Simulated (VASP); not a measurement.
# Cr: single point with PBEsol

Crystal: Cr.

```
Cr
1.0
     2.53733    0.00000    0.00000
    -1.26867    2.19739    0.00000
     0.00000    0.00000    8.89610
Cr
4
Cartesian
  2.5373 0.0000 0.0000
  2.5373 0.0000 4.4481
  0.0000 1.4649 2.2240
  1.2687 0.7325 6.6721
```

This cell differs from its parent crystal: volume scaled by 1.08.

```yaml
Program: VASP 6.6.1
Task: single point
Functional: PBEsol
Potentials_or_basis: VASP PAW PBE potentials, release 64 (Cr_pv)
Cutoff: 520 eV
k_mesh: 16 × 16 × 4
Occupations: fermi-dirac, width 0.1 eV
Spin: no spin polarisation
```

```json
{
  "Pressure": "-17.2 GPa",
  "Band gap on the k mesh": "zero (band 24 reaches 10.54 eV, above the bottom of band 25 at 9.39 eV)"
}
```

Stress tensor (GPa, compression positive):
```
-17.69   0.00   0.00
  0.00 -17.69   0.00
  0.00   0.00 -16.35
```

Levels at points of the mesh, in eV from the Fermi level:
```csv
k point,band 20,band 21,band 22,band 23,band 24,band 25,band 26,band 27,band 28,band 29
"(0.00, 0.00, 0.00)",-0.41,-0.41,-0.33,-0.33,-0.16,-0.16,-0.07,-0.06,-0.06,1.06
"(0.50, 0.00, 0.00)",-1.36,-0.72,-0.26,-0.23,0.86,0.86,1.63,2.20,2.21,2.47
"(0.00, 0.00, 0.50)",-0.94,-0.34,-0.34,-0.34,-0.34,-0.16,-0.16,-0.16,-0.16,1.23
"(0.50, 0.00, 0.50)",-1.46,0.07,0.07,0.09,0.09,0.62,0.62,1.77,1.77,2.63
```

Run time: 3.5 min on 1 thread of Intel Xeon 6975P-C (shared host), peak memory 0.24 GiB.

Caveat: the PAW data sets were made with another functional, which shifts forces and pressure a little; the run has no spin polarisation. Spin polarisation is off, so any magnetic state and its effect on volume and gap are missing.
